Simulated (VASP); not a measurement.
# Zr2SbH (P-6m2) in VASP: further runs

Runs on Zr2SbH. Level: PBE. Tasks: single point, relaxation of cell and atoms.

Everything below comes from runs of VASP 6.6.1. Logs are shortened: lines on timing, memory, paths and dates and some standing lists are left out, and cuts for length are marked.

## (1) The cell of the first run

It takes space group P-6m2 (No. 187, hexagonal). Conventional cell: a = 3.258 Å, b = 3.258 Å, c = 7.707 Å, α = 90.00°, β = 90.00°, γ = 120.00°. Within 3.3 Å of Zr (site symmetry 3m) lie 3 H at 2.39 Å and 7 Zr at 2.96 to 3.26 Å and 3 Sb at 3.03 Å. Within 4.0 Å of Sb (site symmetry -6m2) lie 6 Zr at 3.03 Å and 6 Sb at 3.26 Å. H (site symmetry -6m2) has 6 Zr at 2.39 Å and 6 H at 3.26 Å within 3.3 Å.

## (2) Single point, PBE

INCAR reads:

```
SYSTEM = Zr2SbH
PREC = Accurate ; ENCUT = 520
EDIFF = 1E-7 ; ISMEAR = 0
SIGMA = 0.1 ; LREAL = .FALSE.
LASPH = .TRUE. ; NELM = 80
ALGO = Normal ; ISIF = 2
LWAVE = .FALSE. ; LCHARG = .FALSE.
GGA = PE ; NBANDS = 23
```

KPOINTS reads:

```
regular mesh
0
G
  6 6 4
  0 0 0
```

POSCAR reads:

```
Zr2SbH
1.0
    3.2577270906      0.0000000000      0.0000000000
   -1.6288635453      2.8212744190      0.0000000000
    0.0000000000      0.0000000000      7.7071317850
Zr Sb H
2 1 1
Direct
    0.0000000000      0.0000000000      0.8082487001
    0.0000000000      0.0000000000      0.1917512999
    0.6666666667      0.3333333333      0.5000000000
    0.3333333333      0.6666666667      0.0000000000
```

Potentials or basis: VASP PAW PBE potentials, release 64 (Zr_sv, Sb, H).

Launch:

```
cat potpaw_PBE.64/Zr_sv/POTCAR potpaw_PBE.64/Sb/POTCAR potpaw_PBE.64/H/POTCAR > POTCAR
mpirun -np 1 vasp_std > vasp.out
```

OUTCAR:

```text
SYSTEM = Zr2SbH
   PREC = Accurate
   ENCUT = 520
   EDIFF = 1E-7
   ISMEAR = 0
   LREAL = .FALSE.
   LASPH = .TRUE.
   NELM = 80
   ISIF = 2
   GGA = PE

 ion  position               nearest neighbor table
   1  0.000  0.000  0.808-   4 2.39   4 2.39   4 2.39   2 2.96   3 3.03   3 3.03   3 3.03
   2  0.000  0.000  0.192-   4 2.39   4 2.39   4 2.39   1 2.96   3 3.03   3 3.03   3 3.03
   3  0.667  0.333  0.500-   1 3.03   2 3.03   1 3.03   2 3.03   1 3.03   2 3.03
   4  0.333  0.667  0.000-   1 2.39   2 2.39   1 2.39   2 2.39   1 2.39   2 2.39

  LATTYP: Found a hexagonal cell.
 ALAT       =     3.2577270906
 C/A-ratio  =     2.3658003174

  Lattice vectors:

 A1 = (   3.2577270906,   0.0000000000,   0.0000000000)
 A2 = (  -1.6288635453,   2.8212744190,   0.0000000000)
 A3 = (   0.0000000000,   0.0000000000,   7.7071317850)

Analysis of symmetry for initial positions (statically):
=====================================================================
 Subroutine PRICEL returns:
 Original cell was already a primitive cell.

 Routine SETGRP: Setting up the symmetry group for a
 hexagonal supercell.

 Subroutine GETGRP returns: Found 12 space group operations
 (whereof 12 operations were pure point group operations)
 out of a pool of 24 trial point group operations.

The static configuration has the point symmetry D_3h.

Analysis of symmetry for dynamics (positions and initial velocities):
=====================================================================
 Subroutine PRICEL returns:
 Original cell was already a primitive cell.

 Routine SETGRP: Setting up the symmetry group for a
 hexagonal supercell.

 Subroutine GETGRP returns: Found 12 space group operations
 (whereof 12 operations were pure point group operations)
 out of a pool of 24 trial point group operations.

The dynamic configuration has the point symmetry D_3h.

 Subroutine INISYM returns: Found 12 space group operations
 (whereof 12 operations are pure point group operations),
 and found     1 'primitive' translations

----------------------------------------------------------------------------------------

                                     Primitive cell

  volume of cell :      70.8358

  direct lattice vectors                    reciprocal lattice vectors
     3.257727091  0.000000000  0.000000000     0.306962484  0.177224873  0.000000000
    -1.628863545  2.821274419  0.000000000     0.000000000  0.354449746  0.000000000
     0.000000000  0.000000000  7.707131785     0.000000000  0.000000000  0.129749955

  length of vectors
     3.257727091  3.257727091  7.707131785     0.354449746  0.354449746  0.129749955

  position of ions in fractional coordinates (direct lattice)
     0.000000000  0.000000000  0.808248700
     0.000000000  0.000000000  0.191751300
     0.666666667  0.333333333  0.500000000
     0.333333333  0.666666667  0.000000000

  ion indices of the primitive-cell ions
   primitive index   ion index
                 1           1
                 2           2
                 3           3
                 4           4

----------------------------------------------------------------------------------------

 KPOINTS: regular mesh

Automatic generation of k-mesh.
 Grid dimensions read from file:
 generate k-points for:    6    6    4

 Generating k-lattice:

  Cartesian coordinates                     Fractional coordinates (reciprocal lattice)
     0.051160414  0.029537479  0.000000000     0.166666667  0.000000000  0.000000000
     0.000000000  0.059074958  0.000000000     0.000000000  0.166666667  0.000000000
     0.000000000  0.000000000  0.032437489     0.000000000  0.000000000  0.250000000

  Length of vectors
     0.059074958  0.059074958  0.032437489

  Shift w.r.t. Gamma in fractional coordinates (k-lattice)
     0.000000000  0.000000000  0.000000000

 Subroutine IBZKPT returns following result:
 ===========================================

 Found     21 irreducible k-points:

 Following reciprocal coordinates:
            Coordinates               Weight
  0.000000  0.000000  0.000000      1.000000
  0.166667  0.000000  0.000000      6.000000
  0.333333  0.000000  0.000000      6.000000
  0.500000  0.000000  0.000000      3.000000
  0.166667  0.166667  0.000000      6.000000
  0.333333  0.166667  0.000000     12.000000
[... 13 lines left out ...]
  0.333333  0.166667  0.500000     12.000000
  0.333333  0.333333  0.500000      2.000000
   k-points           NKPTS =     21   k-points in BZ     NKDIM =     21   number of bands    NBANDS=     23
   number of dos      NEDOS =    301   number of ions     NIONS =      4
   total plane-waves  NPLWV =  34560
   dimension x,y,z NGX =    24 NGY =   24 NGZ =   60
   dimension x,y,z NGXF=    48 NGYF=   48 NGZF=  120
   ions per type =               2   1   1
   NGX,Y,Z   is equivalent  to a cutoff of  12.25, 12.25, 12.94 a.u.
   NGXF,Y,Z  is equivalent  to a cutoff of  24.50, 24.50, 25.88 a.u.
 SYSTEM =  Zr2SbH
   PREC   = accura    normal or accurate (medium, high low for compatibility)
   ISTART =      0    job   : 0-new  1-cont  2-samecut
   ICHARG =      2    charge: 1-file 2-atom 10-const
   ISPIN  =      1    spin polarized calculation?
   LNONCOLLINEAR =      F non collinear calculations
   LSORBIT =      F    spin-orbit coupling
   LASPH  =      T    aspherical Exc in radial PAW
   ENCUT  =  520.0 eV  38.22 Ry    6.18 a.u.   6.06  6.06 14.33*2*pi/ulx,y,z
   NELM   =     80;   NELMIN=  2; NELMDL= -5     # of ELM steps
   EDIFF  = 0.1E-06   stopping-criterion for ELM
   LREAL  =      F    real-space projection
   EDIFFG = 0.1E-05   stopping-criterion for IOM
   NSW    =      0    number of steps for IOM
   IBRION =     -1    ionic relax: 0-MD 1-quasi-New 2-CG
   NFREE  =      0    steps in history (QN), initial steepest desc. (CG)
   ISIF   =      2    stress and relaxation
   ISYM   =      2    0-nonsym 1-usesym 2-fastsym
   POTIM  = 0.5000    time-step for ionic-motion
   TEBEG  =    0.0;   TEEND  =   0.0 temperature during run
   PSTRESS=    0.0 pullay stress
   NELECT =      30.0000    total number of electrons
   NUPDOWN=      -1.0000    fix difference up-down
   EMIN   =  10.00;   EMAX   =-10.00  energy-range for DOS
   EFERMI =   0.00;   METHOD = LEGACY
   ISMEAR =     0;   SIGMA  =   0.10  broadening in eV -4-tet -1-fermi 0-gaus
   EFERMI_NEDOS =   21; number of points for ismear=-14 and -15
   IALGO  =     38    algorithm
   IMIX   =      4    mixing-type and parameters
     AMIX     =   0.40;   BMIX     =  1.00
     AMIX_MAG =   1.60;   BMIX_MAG =  1.00
  volume/ion in A,a.u.               =      17.71       119.51
  Fermi-wavevector in a.u.,A,eV,Ry     =   1.229413  2.323253 20.564597  1.511455
  Thomas-Fermi vector in A             =   2.364301
   LORBIT       =      0    0 simple, 1 ext, 2 COOP (PROOUT), +10 PAW based schemes
   GGA     = PE    functional components
   LHFCALC =     F    Hartree Fock is set to
   AEXX    =    0.0000 exact exchange contribution
   IVDW    =     0    specifies the selected vdW correction
   LEPSILON=     F    determine dielectric tensor
   LRPA    =     F    only Hartree local field effects (RPA)
 non-spin polarized calculation
 Gauss-broadening in eV      SIGMA  =   0.10
  energy-cutoff  :      520.00
  volume of cell :       70.84
 maximum number of plane-waves:      1938
   NGX = 13   NGY = 13   NGZ = 29

 number of electron      30.0000000 magnetization

 Free energy of the ion-electron system (eV)
  ---------------------------------------------------
  ext. energy  EPLUGINS =         0.00000000
  ---------------------------------------------------
  free energy    TOTEN  =       -25.31919396 eV

  energy without entropy =      -25.29978497  energy(sigma->0) =      -25.30948946

 E-fermi :   9.7228     XC(G=0): -11.1113

 val. band max:        9.7194397755   @ k =   0.5000   0.0000   0.0000
 cond. band min:       9.7793744523   @ k =   0.3333   0.3333   0.2500
 fundamental gap:      0.0599346768
 Fermi energy:         9.7227718938

 k-point     1 :       0.0000    0.0000    0.0000
  band No.  band energies     occupation
      1     -39.2931      2.00000
      2     -39.2316      2.00000
      3     -17.7373      2.00000
      4     -17.1823      2.00000
      5     -16.9763      2.00000
      6     -16.9763      2.00000
[... 15 lines left out ...]
     22      13.6286      0.00000
     23      15.0903      0.00000

 k-point     2 :       0.1667    0.0000    0.0000
  band No.  band energies     occupation
      1     -39.2736      2.00000
      2     -39.2127      2.00000
      3     -17.7032      2.00000
      4     -17.1601      2.00000
      5     -17.1481      2.00000
      6     -17.0850      2.00000
[... 15 lines left out ...]
     22      13.0222      0.00000
     23      14.5877      0.00000

 k-point     3 :       0.3333    0.0000    0.0000
  band No.  band energies     occupation
      1     -39.2344      2.00000
      2     -39.1745      2.00000
      3     -17.6346      2.00000
      4     -17.4776      2.00000
      5     -17.4001      2.00000
      6     -17.1095      2.00000
[... 15 lines left out ...]
     22      13.3193      0.00000
     23      13.9695      0.00000

 k-point     4 :       0.5000    0.0000    0.0000
  band No.  band energies     occupation
      1     -39.2146      2.00000
      2     -39.1553      2.00000
      3     -17.6374      2.00000
      4     -17.5988      2.00000
      5     -17.5507      2.00000
      6     -17.1283      2.00000
[... 15 lines left out ...]
     22      14.3539      0.00000
     23      14.5343      0.00000

 k-point     5 :       0.1667    0.1667    0.0000
  band No.  band energies     occupation
      1     -39.2442      2.00000
      2     -39.1841      2.00000
      3     -17.6518      2.00000
      4     -17.3651      2.00000
      5     -17.2936      2.00000
      6     -17.1211      2.00000
[... 356 lines left out ...]
 k-point    19 :       0.1667    0.1667    0.5000
  band No.  band energies     occupation
      1     -39.2440      2.00000
      2     -39.1843      2.00000
      3     -17.6408      2.00000
      4     -17.3635      2.00000
      5     -17.2955      2.00000
      6     -17.1333      2.00000
[... 15 lines left out ...]
     22      13.3834      0.00000
     23      13.9825      0.00000

 k-point    20 :       0.3333    0.1667    0.5000
  band No.  band energies     occupation
      1     -39.2144      2.00000
      2     -39.1556      2.00000
      3     -17.5914      2.00000
      4     -17.5511      2.00000
      5     -17.4741      2.00000
      6     -17.2165      2.00000
[... 15 lines left out ...]
     22      14.2826      0.00000
     23      14.9680      0.00000

 k-point    21 :       0.3333    0.3333    0.5000
  band No.  band energies     occupation
      1     -39.2045      2.00000
      2     -39.1460      2.00000
      3     -17.5742      2.00000
      4     -17.4383      2.00000
      5     -17.4343      2.00000
      6     -17.3670      2.00000
[... 15 lines left out ...]
     22      14.3487      0.00000
     23      14.5459      0.00000

------------------------ aborting loop because EDIFF is reached ----------------------------------------

  FORCE on cell =-STRESS in cart. coord.  units (eV):
  Direction    XX          YY          ZZ          XY          YZ          ZX
  --------------------------------------------------------------------------------------
  -------------------------------------------------------------------------------------
  Total        0.0338663      0.0338663      0.1567066      0.0000000      0.0000000     -0.0000000
  in kB        0.7659954      0.7659954      3.5444186      0.0000000      0.0000000     -0.0000000
  external PRESSURE =       1.6921364 kB  Pullay stress =       0.0000000 kB

 VOLUME and BASIS-vectors are now :
 -----------------------------------------------------------------------------
  energy-cutoff  :      520.00
  volume of cell :       70.84
      direct lattice vectors                 reciprocal lattice vectors
     3.257727091  0.000000000  0.000000000     0.306962484  0.177224873  0.000000000
    -1.628863545  2.821274419  0.000000000     0.000000000  0.354449746  0.000000000
     0.000000000  0.000000000  7.707131785     0.000000000  0.000000000  0.129749955

 POSITION                                       TOTAL-FORCE (eV/Angst)
 -----------------------------------------------------------------------------------
      0.00000      0.00000      6.22928        -0.000000      0.000000     -0.004431
      0.00000      0.00000      1.47785        -0.000000     -0.000000      0.004431
      1.62886      0.94042      3.85357         0.000000     -0.000000      0.000000
     -0.00000      1.88085      0.00000         0.000000      0.000000      0.000000
 -----------------------------------------------------------------------------------
    total drift:                               -0.000000      0.000000     -0.000000

  FREE ENERGIE OF THE ION-ELECTRON SYSTEM (eV)
  ---------------------------------------------------
  free  energy   TOTEN  =       -25.3191939577 eV

  energy  without entropy=      -25.2997849695  energy(sigma->0) =      -25.30948946
```

Run time: 24 s. Hardware: 1 thread of AMD EPYC 9R45 (Zen 5), shared host; peak memory 0.17 GiB.

What came out:

```yaml
Free_energy: -25.3192 eV
Pressure: 0.2 GPa
Largest_force: 0.004 eV/Å
Band_gap_on_the_k_mesh: zero (bands 15 and 16 overlap by 1.19 eV)
```

Forces on the atoms (eV/Å):
```
Zr   0.000  0.000 -0.004
Zr   0.000  0.000  0.004
Sb   0.000  0.000  0.000
H    0.000  0.000  0.000
```

Caveat: the k points lie up to 0.37 Å⁻¹ apart, too coarse for converged energies and pressures of a metal; spin-orbit coupling is left out, which moves the levels of the heavy elements.

(Continued in part 2 of 2.)

The gap in the log of VASP goes by the Fermi energy; the results here count the filled bands.